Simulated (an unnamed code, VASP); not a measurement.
## SnO2 in VASP and in the unnamed code

```
Sn O
1.0
     5.17526    0.00000    0.00000
     0.00000    5.17526    0.00000
     0.00000    0.00000    5.17526
Sn O
4 8
Cartesian
  -0.0013 -0.0342 0.0521
  2.5912 0.0103 2.5879
  2.6231 2.6181 -0.0036
  0.0293 2.5832 2.5906
  3.4559 4.3222 0.8521
  4.3064 0.7755 3.4273
  0.8348 3.4080 4.3839
  1.7608 1.7651 1.7109
  3.4286 3.4183 3.3942
  4.3620 1.7827 0.8473
  0.7719 4.3041 1.7651
  1.7420 0.8627 4.3247
```

Change from the starting cell: atoms moved at random, drawn with an rms of 0.05 Å.

Alike in both runs: task single point; functional PBE; k mesh 5 × 5 × 5; occupations fermi-dirac, width 0.05 eV; no spin polarisation.

```csv
,VASP,unnamed code
version,VASP 6.6.1,unnamed code
potentials or method,"VASP PAW PBE potentials, release 64 (Sn_d, O), cutoff 520 eV","all-electron LAPW, scalar-relativistic"
```

The unnamed code gave:

- gap on the k mesh at the Fermi level (eV): 0.50
- least direct gap on the mesh (eV): 0.59
- pressure (GPa): -0.1
- traceless stress, the component that is largest in VASP (GPa): 0.38
- rms of the force components (eV/Å): 0.477

Question: What did VASP give for the same quantities?

Answer: gap on the k mesh at the Fermi level (eV): 0.49; least direct gap on the mesh (eV): 0.58; pressure (GPa): 0.5; traceless stress, the component that is largest in VASP (GPa): 0.38; rms of the force components (eV/Å): 0.488.

Atom by atom the forces differ by 0.012 eV/Å (rms over components). The unnamed code ran all-electron here, and VASP with PAW potentials.

Time and hardware:

- unnamed code: 87 s of wall time on 8 threads of an Intel Xeon 6975P-C (Granite Rapids), started by `dft run input.yaml --threads 8 --pin off --max-ram 24576MiB --backend cpu --events-out ev --progress --plain --runs-dir out`.

Each run was timed once on a shared host, so it is rough. A run may also have computed things that aren't shown. The unnamed code was a development build.
